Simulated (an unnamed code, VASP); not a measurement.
**Two plane-wave programs on SiO2**

POSCAR

```
SiO2
1.0
    4.1843701731      0.0000000000      0.0000000000
    0.0000000000      4.1843701731      0.0000000000
    0.0000000000      0.0000000000      2.6684093862
Si O
2 4
Direct
    0.5000000000      0.5000000000      0.5000000000
    0.0000000000      0.0000000000      0.0000000000
    0.1937252771      0.8062747229      0.5000000000
    0.8062747229      0.1937252771      0.5000000000
    0.3062747229      0.3062747229      0.0000000000
    0.6937252771      0.6937252771      0.0000000000
```

The input INCAR.step1:

```
PREC = Accurate
ENCUT = 600
ISMEAR = 0
SIGMA = 0.02
LREAL = F
LASPH = T
NELM = 60
GGA = PE
ALGO = Normal
EDIFF = 1E-4
LWAVE = T
LCHARG = F
```

Contents of INCAR.step2:

```
PREC = Accurate
ENCUT = 600
EDIFF = 1E-6
ISMEAR = 0
SIGMA = 0.02
LREAL = F
LASPH = T
NELM = 60
ALGO = Normal
ISIF = 3
LWAVE = F
LCHARG = F
METAGGA = R2SCAN
LMIXTAU = T
IBRION = 2
NSW = 80
EDIFFG = -0.01
ISTART = 1
```

KPOINTS

```
regular mesh
0
Gamma
  6 6 8
```

Input for the unnamed code:

```yaml
crystal:
  lattice:
    - [4.1843701731, 0.0, 0.0]
    - [0.0, 4.1843701731, 0.0]
    - [0.0, 0.0, 2.6684093862]
  atoms:
    - { symbol: Si, position: [0.5, 0.5, 0.5] }
    - { symbol: Si, position: [0.0, 0.0, 0.0] }
    - { symbol: O, position: [0.1937252771, 0.8062747229, 0.5] }
    - { symbol: O, position: [0.8062747229, 0.1937252771, 0.5] }
    - { symbol: O, position: [0.3062747229, 0.3062747229, 0.0] }
    - { symbol: O, position: [0.6937252771, 0.6937252771, 0.0] }
basis:
  ecutwfc: 500
kpoints:
  mp_grid: { grid: [6, 6, 8] }
hamiltonian:
  xc: r2scan
scf:
  occupations: { method: gaussian, width: 0.02 }
output:
  forces: true
  stress: true
  eigenvalues: true
relax:
  adjacent_minimum: "off"
  f_tol: 0.01
  max_steps: 60
  cell: { stress_tol: 0.1 }
```

Alike in both runs: task relaxation of cell and atoms; functional r2SCAN; k mesh 6 × 6 × 8; occupations gaussian, width 0.02 eV; no spin polarisation.

```csv
,VASP,unnamed code
version,VASP 6.6.1,unnamed code
potentials or method,"VASP PAW PBE potentials, release 64 (Si, O)","scalar-relativistic, plane waves, PAW"
plane-wave cutoff (eV),600,500
valence electrons in the cell,32,32
```

The unnamed code gave:

| Quantity | Value |
| --- | --- |
| gap on the k mesh at the Fermi level, each at its own relaxed structure (eV) | 6.51 |
| relaxed volume (Å³/atom) | 7.79 |
| relaxed length of the cell vector where the two differ most in proportion (Å) | 2.668 |

Estimate VASP's values.

gap on the k mesh at the Fermi level, each at its own relaxed structure (eV): 6.51; relaxed volume (Å³/atom): 7.78; relaxed length of the cell vector where the two differ most in proportion (Å): 2.672.

VASP's potentials were made for PBE, not for r2SCAN.

Cost of the runs:

|  | unnamed code | VASP |
| --- | --- | --- |
| wall time | 26 s | not given |
| run on | 1 thread | 1 core |
| processor | virtual AMD Turin (Zen 5) | Intel Xeon Platinum 8488C (Sapphire Rapids) |
| launch command | `dft run input.yaml --threads 1 --pin off --max-ram 2560MiB --backend cpu --events-out ev --progress --plain --runs-dir out` | `mpirun -np 1 vasp_std > vasp.out` |

Each time is that of a single run on a shared host, so it is rough. The unnamed code's time covers its whole relaxation, of 4 steps. The unnamed code was a development build.
